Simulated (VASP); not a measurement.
## Si: single point with PBE

Si:

```
Si
1.0
     6.27219    0.00000    0.00000
     0.00000    6.27219    0.00000
     0.00000    0.00000    4.32098
Si
10
Direct
  0.05221 0.74311 0.33195
  0.94779 0.25689 0.33195
  0.75689 0.55221 0.33195
  0.24311 0.44779 0.33195
  0.44779 0.24311 0.66805
  0.55221 0.75689 0.66805
  0.74311 0.05221 0.66805
  0.25689 0.94779 0.66805
  0.00000 0.00000 0.00000
  0.50000 0.50000 0.00000
```

The cell was generated, and may not be a known phase.

```json
{"Program": "VASP 6.6.1", "Task": "single point", "Functional": "PBE", "Potentials or basis": "VASP PAW PBE potentials, release 64 (Si)", "Cutoff": "520 eV", "k mesh": "4 × 4 × 4", "Occupations": "gaussian, width 0.1 eV", "Spin": "no spin polarisation", "Dipole correction": "no", "Further INCAR settings": "ALGO = Normal; EDIFF = 1e-07; NBANDS = 31"}
```

```yaml
Pressure: 27.9 GPa
Largest_force: 1.083 eV/Å
Band_gap_on_the_k_mesh: zero (bands 20 and 21 overlap by 0.19 eV)
```

Forces on the atoms (eV/Å):
```
Si   0.288  0.652  0.816
Si  -0.288 -0.652  0.816
Si  -0.652  0.288  0.816
Si   0.652 -0.288  0.816
Si  -0.288  0.652 -0.816
Si   0.288 -0.652 -0.816
Si   0.652  0.288 -0.816
Si  -0.652 -0.288 -0.816
Si   0.000  0.000  0.000
Si   0.000  0.000  0.000
```

Stress tensor (GPa, compression positive):
```
29.10  0.00  0.00
 0.00 29.10  0.00
 0.00  0.00 25.47
```

Levels at points of the mesh, in eV from the Fermi level:
```
           k point  band 17  band 18  band 19  band 20  band 21  band 22  band 23  band 24
(0.00, 0.00, 0.00)    -2.03    -0.32    -0.32    -0.31     0.14     1.14     1.35     1.35
(0.50, 0.00, 0.00)    -1.52    -1.52    -1.23    -1.23     0.15     0.15     1.26     1.26
(0.50, 0.50, 0.00)    -2.88    -2.88    -0.36    -0.36     1.20     1.20     1.95     1.95
(0.00, 0.00, 0.50)    -2.13    -1.59    -0.05    -0.05     2.01     2.19     2.23     2.23
(0.50, 0.00, 0.50)    -0.59    -0.59     0.11     0.11     0.44     0.44     1.49     1.49
(0.50, 0.50, 0.50)    -1.35    -1.35    -0.65    -0.65     0.21     0.21     0.45     0.45
```

Run time: 47 s on 1 thread of Intel(R) Xeon(R) 6975P-C (Granite Rapids) (shared host), peak memory 0.27 GiB.

Caveat: the k points lie up to 0.36 Å⁻¹ apart; semilocal functionals underestimate gaps, and a narrow one can read as zero; forces of over 1 eV/Å act on the atoms, so gaps and moduli don't describe the material at rest.
